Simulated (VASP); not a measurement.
# NaCl (Fm-3m) in VASP: further runs, part 2 of 2

VASP 6.6.1. Earlier steps stand in the parts before.

### Step 3. Single point, r2SCAN

This run uses another cell than the first one, of 18.52 Å³/atom.

POSCAR reads:

```
NaCl
1.0
    0.0000000000      2.6458379321      2.6458379321
    2.6458379321      0.0000000000      2.6458379321
    2.6458379321      2.6458379321      0.0000000000
Na Cl
1 1
Direct
    0.0000000000      0.0000000000      0.0000000000
    0.5000000000      0.5000000000      0.5000000000
```

INCAR.step1 reads:

```
ALGO     = Normal         # electronic algorithm
EDIFF    = 1E-5           # SCF threshold, eV
ENCUT    = 550            # plane-wave cutoff, eV
GGA      = PE             # functional
GGA_COMPAT= F            
ISMEAR   = 0              # smearing method
LASPH    = T              # aspherical terms in the spheres
LCHARG   = F              # write CHGCAR
LREAL    = F              # projectors in reciprocal space
LWAVE    = T              # write WAVECAR
NBANDS   = 14             # bands
NELM     = 120            # most SCF steps
PREC     = Accurate       # precision mode
SIGMA    = 0.02           # smearing width, eV
```

INCAR.step2 reads:

```
ALGO     = Normal         # electronic algorithm
EDIFF    = 1E-6           # SCF threshold, eV
ENCUT    = 550            # plane-wave cutoff, eV
GGA_COMPAT= F            
ISIF     = 2              # what is computed and relaxed
ISMEAR   = 0              # smearing method
ISTART   = 1            
LASPH    = T              # aspherical terms in the spheres
LCHARG   = F              # write CHGCAR
LMIXTAU  = T            
LREAL    = F              # projectors in reciprocal space
LWAVE    = F              # write WAVECAR
METAGGA  = R2SCAN         # meta-GGA
NBANDS   = 14             # bands
NELM     = 120            # most SCF steps
PREC     = Accurate       # precision mode
SIGMA    = 0.02           # smearing width, eV
```

KPOINTS reads:

```
k-points
0
Gamma
  12 12 12
```

Potentials or basis: VASP PAW PBE potentials, release 64 (Na_pv, Cl).

Command:

```sh
$ cat potpaw_PBE.64/Na_pv/POTCAR potpaw_PBE.64/Cl/POTCAR > POTCAR
$ cp INCAR.step1 INCAR
$ mpirun -np 1 vasp_std > vasp.out
$ cp INCAR.step2 INCAR
$ mpirun -np 1 vasp_std > vasp.out
```

It took 3.1 min on 1 thread of Intel Xeon 8481C, shared host; peak memory 0.18 GiB.

Results (log left out):

* Free energy: -13.6693 eV
* Pressure: 6.9 GPa
* Band gap on the k mesh: 6.84 eV

Levels at points of the mesh, in eV from the valence-band top:
```tsv
k point	band 3	band 4	band 5	band 6	band 7	band 8	band 9	band 10	band 11	band 12
(0.00, 0.00, 0.00)	-21.24	-13.75	0.00	0.00	0.00	6.84	11.88	11.88	11.88	14.40
(0.50, 0.00, 0.00)	-21.25	-13.15	-2.59	-0.41	-0.41	8.28	12.20	12.20	13.32	17.39
(0.50, 0.50, 0.00)	-21.26	-13.10	-2.26	-0.82	-0.82	8.37	8.99	13.77	16.71	17.83
```

Caveat: the cell stands under pressure; the PAW data sets were made with another functional, which shifts forces and pressure a little. A k mesh can miss the band edges.

### Step 4. Relaxation of cell and atoms, r2SCAN, target pressure 30 GPa, at which the enthalpy is minimised

This run uses another cell than the first one, of 14.59 Å³/atom.

POSCAR reads:

```
NaCl
1.0
    0.0000000000      2.4433738950      2.4433738950
    2.4433738950      0.0000000000      2.4433738950
    2.4433738950      2.4433738950      0.0000000000
Na Cl
1 1
Direct
    0.0000000000      0.0000000000      0.0000000000
    0.5000000000      0.5000000000      0.5000000000
```

INCAR.step1 reads:

```
SYSTEM = NaCl
PREC     = Accurate       ! precision mode
ENCUT    = 550            ! plane-wave cutoff, eV
ISMEAR   = 0              ! smearing method
SIGMA    = 0.02           ! smearing width, eV
LREAL    = .FALSE.        ! projectors in reciprocal space
LASPH    = .TRUE.         ! aspherical terms in the spheres
NELM     = 120            ! most SCF steps
GGA      = PE             ! functional
ALGO     = Normal         ! electronic algorithm
EDIFF    = 1E-5           ! SCF threshold, eV
LWAVE    = .TRUE.         ! write WAVECAR
LCHARG   = .FALSE.        ! write CHGCAR
GGA_COMPAT= .FALSE.      
IBRION   = 2              ! ionic algorithm
ISIF     = 3              ! what is computed and relaxed
EDIFFG   = -0.005         ! ionic threshold
NELMIN   = 4            
NSW      = 100            ! ionic steps
```

INCAR.step2 reads:

```
SYSTEM = NaCl
PREC     = Accurate       ! precision mode
ENCUT    = 550            ! plane-wave cutoff, eV
EDIFF    = 1E-7           ! SCF threshold, eV
ISMEAR   = 0              ! smearing method
SIGMA    = 0.02           ! smearing width, eV
LREAL    = .FALSE.        ! projectors in reciprocal space
LASPH    = .TRUE.         ! aspherical terms in the spheres
NELM     = 120            ! most SCF steps
ALGO     = Normal         ! electronic algorithm
ISIF     = 3              ! what is computed and relaxed
LWAVE    = .FALSE.        ! write WAVECAR
LCHARG   = .FALSE.        ! write CHGCAR
METAGGA  = R2SCAN         ! meta-GGA
LMIXTAU  = .TRUE.       
IBRION   = 2              ! ionic algorithm
NSW      = 100            ! ionic steps
EDIFFG   = -0.002         ! ionic threshold
PSTRESS  = 300.0        
ISTART   = 1            
GGA_COMPAT= .FALSE.      
NELMIN   = 4
```

KPOINTS reads:

```
regular mesh
0
G
  8 8 8
  0 0 0
```

Command:

```sh
$ cat potpaw_PBE.64/Na_pv/POTCAR potpaw_PBE.64/Cl/POTCAR > POTCAR
$ cp INCAR.step1 INCAR
$ mpirun -np 1 vasp_std > vasp.out
$ cp INCAR.step2 INCAR
$ mpirun -np 1 vasp_std > vasp.out
```

Wall time 6.9 min (1 thread of Intel Xeon 8481C, shared host); peak memory 0.16 GiB.

The run converged. Its results:

```yaml
Free_energy: -12.8681 eV
Relaxed_volume: 14.56 Å³/atom
Relaxed_cell: a = 3.453 Å, b = 3.453 Å, c = 3.453 Å, α = 60.00°, β = 60.00°, γ = 60.00°
Space_group_after_relaxing_to_0.1_Å: Fm-3m (No. 225)
Energy_change_on_relaxing_the_run_minimises_the_enthalpy: +5.4 meV/atom
Ionic_steps: 4
Pressure_after_relaxing: 30.0 GPa
Band_gap_on_the_k_mesh: 7.73 eV (least direct gap 8.43 eV)
```

Step by step:
```tsv
step	energy change (eV)	largest force (eV/Å)	pressure (GPa)	volume (Å³)
1	0.0000	0.0000	29.71	29.17
2	0.0207	0.0000	30.26	29.06
3	0.0155	0.0000	30.13	29.09
4	0.0108	0.0000	30.00	29.12
```

Final structure:
```
Na Cl
1.0
     0.00000    2.44175    2.44175
     2.44175    0.00000    2.44175
     2.44175    2.44175    0.00000
Na Cl
1 1
Direct
  0.00000 0.00000 0.00000
  0.50000 0.50000 0.50000
```

Levels at points of the mesh, in eV from the valence-band top:
| k point | band 5 | band 6 | band 7 | band 8 | band 9 | band 10 |
| --- | --- | --- | --- | --- | --- | --- |
| (0.00, 0.00, 0.00) | 0.00 | 0.00 | 0.00 | 8.43 | 11.79 | 11.79 |
| (0.50, 0.00, 0.00) | -3.69 | -0.68 | -0.68 | 8.59 | 12.63 | 12.63 |
| (0.50, 0.50, 0.00) | -3.18 | -1.17 | -1.17 | 7.73 | 9.64 | 16.07 |

Caveat: the cell is relaxed towards a set pressure, so the run minimises the enthalpy, not the energy; the PAW data sets were made with another functional, which shifts forces and pressure a little. A k mesh can miss the band edges.

### Step 5. Single point, r2SCAN

This run uses another cell than the first one, of 16.11 Å³/atom.

POSCAR reads:

```
NaCl
1.0
    0.0000000000      2.5257547614      2.5257547614
    2.5257547614      0.0000000000      2.5257547614
    2.5257547614      2.5257547614      0.0000000000
Na Cl
1 1
Direct
    0.0000000000      0.0000000000      0.0000000000
    0.5000000000      0.5000000000      0.5000000000
```

INCAR.step1 reads:

```
SYSTEM = NaCl
PREC = Accurate
ENCUT = 550
ISMEAR = 0
SIGMA = 0.02
LREAL = .FALSE.
LASPH = .TRUE.
NELM = 120
NBANDS = 14
GGA = PE
ALGO = Normal
EDIFF = 1E-5
LWAVE = .TRUE.
LCHARG = .FALSE.
GGA_COMPAT = .FALSE.
```

INCAR.step2 reads:

```
SYSTEM = NaCl
PREC = Accurate
ENCUT = 550
EDIFF = 1E-6
ISMEAR = 0
SIGMA = 0.02
LREAL = .FALSE.
LASPH = .TRUE.
NELM = 120
ALGO = Normal
ISIF = 2
LWAVE = .FALSE.
LCHARG = .TRUE.
METAGGA = R2SCAN
LMIXTAU = .TRUE.
LELF = .TRUE.
LVHAR = .TRUE.
NBANDS = 14
ISTART = 1
GGA_COMPAT = .FALSE.
```

KPOINTS reads:

```
Automatic mesh
0
G
  12 12 12
  0 0 0
```

Command:

```sh
$ cat potpaw_PBE.64/Na_pv/POTCAR potpaw_PBE.64/Cl/POTCAR > POTCAR
$ cp INCAR.step1 INCAR
$ mpirun -np 1 vasp_std > vasp.out
$ cp INCAR.step2 INCAR
$ mpirun -np 1 vasp_std > vasp.out
```

It took 2.2 min on 1 thread of Intel Xeon 8481C, shared host; peak memory 0.17 GiB.

The run converged. Its results:

```
Free energy            : -13.3189 eV
Pressure               : 17.7 GPa
Band gap on the k mesh : 7.69 eV
```

Levels at points of the mesh, in eV from the valence-band top:
| k point | band 3 | band 4 | band 5 | band 6 | band 7 | band 8 | band 9 | band 10 | band 11 | band 12 |
| --- | --- | --- | --- | --- | --- | --- | --- | --- | --- | --- |
| (0.00, 0.00, 0.00) | -21.16 | -14.27 | 0.00 | 0.00 | 0.00 | 7.69 | 11.87 | 11.87 | 11.87 | 14.61 |
| (0.50, 0.00, 0.00) | -21.17 | -13.39 | -3.18 | -0.55 | -0.55 | 8.48 | 12.46 | 12.46 | 14.67 | 18.47 |
| (0.50, 0.50, 0.00) | -21.19 | -13.36 | -2.77 | -1.01 | -1.01 | 8.05 | 9.37 | 15.05 | 17.15 | 19.36 |

Caveat: the cell stands under pressure; the PAW data sets were made with another functional, which shifts forces and pressure a little. A k mesh can miss the band edges.

### Step 6. Single point, r2SCAN

This run uses another cell than the first one, of 14.59 Å³/atom.

POSCAR reads:

```
NaCl
1.0
    0.0000000000      2.4433738950      2.4433738950
    2.4433738950      0.0000000000      2.4433738950
    2.4433738950      2.4433738950      0.0000000000
Na Cl
1 1
Direct
    0.0000000000      0.0000000000      0.0000000000
    0.5000000000      0.5000000000      0.5000000000
```

INCAR.step1 reads:

```
PREC = Accurate ; ENCUT = 550
ISMEAR = 0 ; SIGMA = 0.02
LREAL = False ; LASPH = True
NELM = 120 ; NBANDS = 14
GGA = PE ; ALGO = Normal
EDIFF = 1E-5 ; LWAVE = True
LCHARG = False ; GGA_COMPAT = False
```

INCAR.step2 reads:

```
PREC = Accurate ; ENCUT = 550
EDIFF = 1E-6 ; ISMEAR = 0
SIGMA = 0.02 ; LREAL = False
LASPH = True ; NELM = 120
ALGO = Normal ; ISIF = 2
LWAVE = False ; LCHARG = False
METAGGA = R2SCAN ; LMIXTAU = True
NBANDS = 14 ; ISTART = 1
GGA_COMPAT = False
```

KPOINTS reads:

```
regular mesh
0
Gamma
  12 12 12
```

Potentials or basis: VASP PAW PBE potentials, release 64 (Na_pv, Cl).

Command:

```sh
$ cat potpaw_PBE.64/Na_pv/POTCAR potpaw_PBE.64/Cl/POTCAR > POTCAR
$ cp INCAR.step1 INCAR
$ mpirun -np 1 vasp_std > vasp.out
$ cp INCAR.step2 INCAR
$ mpirun -np 1 vasp_std > vasp.out
```

It took 71 s on 1 thread of Intel Xeon 8481C, shared host; peak memory 0.17 GiB.

The run converged. Its results:

- Free energy: -12.8789 eV
- Pressure: 29.7 GPa
- Band gap on the k mesh: 7.73 eV (least direct gap 8.41 eV)

Levels at points of the mesh, in eV from the valence-band top:
```
           k point  band 5  band 6  band 7  band 8  band 9  band 10
(0.00, 0.00, 0.00)    0.00    0.00    0.00    8.41   11.80    11.80
(0.50, 0.00, 0.00)   -3.68   -0.68   -0.68    8.59   12.63    12.63
(0.50, 0.50, 0.00)   -3.17   -1.17   -1.17    7.73    9.64    16.04
```

Caveat: the cell stands under pressure; the PAW data sets were made with another functional, which shifts forces and pressure a little. A k mesh can miss the band edges.

### Step 7. Summary

| task | cell | k mesh | gap on the mesh (eV) | pressure (GPa) |
| --- | --- | --- | --- | --- |
| single point | a = 3.965 Å, angles 60.0°, 2 atoms | 12 × 12 × 12 | 5.99 | -0.2 |
| single point | a = 3.742 Å, angles 60.0°, 2 atoms | 12 × 12 × 12 | 6.84 | 6.9 |
| relaxation of cell and atoms | relaxed to 30 GPa from a = 3.455 Å, angles 60.0°, 2 atoms | 8 × 8 × 8 | 7.73 | 30.0 |
| single point | a = 3.572 Å, angles 60.0°, 2 atoms | 12 × 12 × 12 | 7.69 | 17.7 |
| single point | a = 3.455 Å, angles 60.0°, 2 atoms | 12 × 12 × 12 | 7.73 | 29.7 |

Alike in all rows: level r2SCAN; potentials or basis VASP PAW PBE potentials, release 64 (Na_pv, Cl); no spin polarisation; cutoff (eV) 550; smearing gaussian 0.02 eV.

Caveats: the PAW data sets were made with another functional, which shifts forces and pressure a little; the cell stands under pressure (at least some runs); the cell is relaxed towards a set pressure, so the run minimises the enthalpy, not the energy (at least some runs).

Total energies depend on the potentials used, so only differences within one code and one set of settings carry meaning.
